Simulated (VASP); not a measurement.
Wanted: the native input for a VASP 6.6.1 run.

```
Task                   : single point
Functional             : PBEsol
Potentials or basis    : VASP PAW PBE potentials, release 64 (Mg, Se)
Cutoff                 : 600 eV
k mesh                 : 4 × 4 × 4
Occupations            : gaussian, width 0.01 eV
Spin                   : no spin polarisation
Dipole correction      : no
Further INCAR settings : ALGO = Normal; EDIFF = 1e-06; NBANDS = 11
```

The structure of MgSe (gw) lies in POSCAR:

```
MgSe
1.0
    0.0000000000      2.9686116585      2.9686116585
    2.9686116585      0.0000000000      2.9686116585
    2.9686116585      2.9686116585      0.0000000000
Mg Se
1 1
Direct
    0.0000000000      0.0000000000      0.0000000000
    0.2500000000      0.2500000000      0.2500000000
```

The input as run:

INCAR

```
ALGO     = Normal         # electronic algorithm
EDIFF    = 1E-6           # SCF threshold, eV
ENCUT    = 600            # plane-wave cutoff, eV
GGA      = PS             # functional
GGA_COMPAT= F            
ISIF     = 2              # what is computed and relaxed
ISMEAR   = 0              # smearing method
LASPH    = T              # aspherical terms in the spheres
LCHARG   = F              # write CHGCAR
LREAL    = F              # projectors in reciprocal space
LWAVE    = F              # write WAVECAR
NBANDS   = 11             # bands
NELM     = 120            # most SCF steps
PREC     = Accurate       # precision mode
SIGMA    = 0.01           # smearing width, eV
```

KPOINTS

```
k-points
0
Gamma
  4 4 4
```

Potentials or basis: VASP PAW PBE potentials, release 64 (Mg, Se).

Command:

```console
$ cat potpaw_PBE.64/Mg/POTCAR potpaw_PBE.64/Se/POTCAR > POTCAR
$ mpirun -np 1 vasp_std > vasp.out
```

Results of the run:

- Pressure: 0.1 GPa
- Band gap on the k mesh: 2.51 eV, direct

Caveat: the k points lie up to 0.46 Å⁻¹ apart; the PAW data sets were made with another functional, which shifts forces and pressure a little.

It took 5.2 s on 1 thread of Intel(R) Xeon(R) 6975P-C (Granite Rapids), on a shared host, peak memory 0.2 GiB.
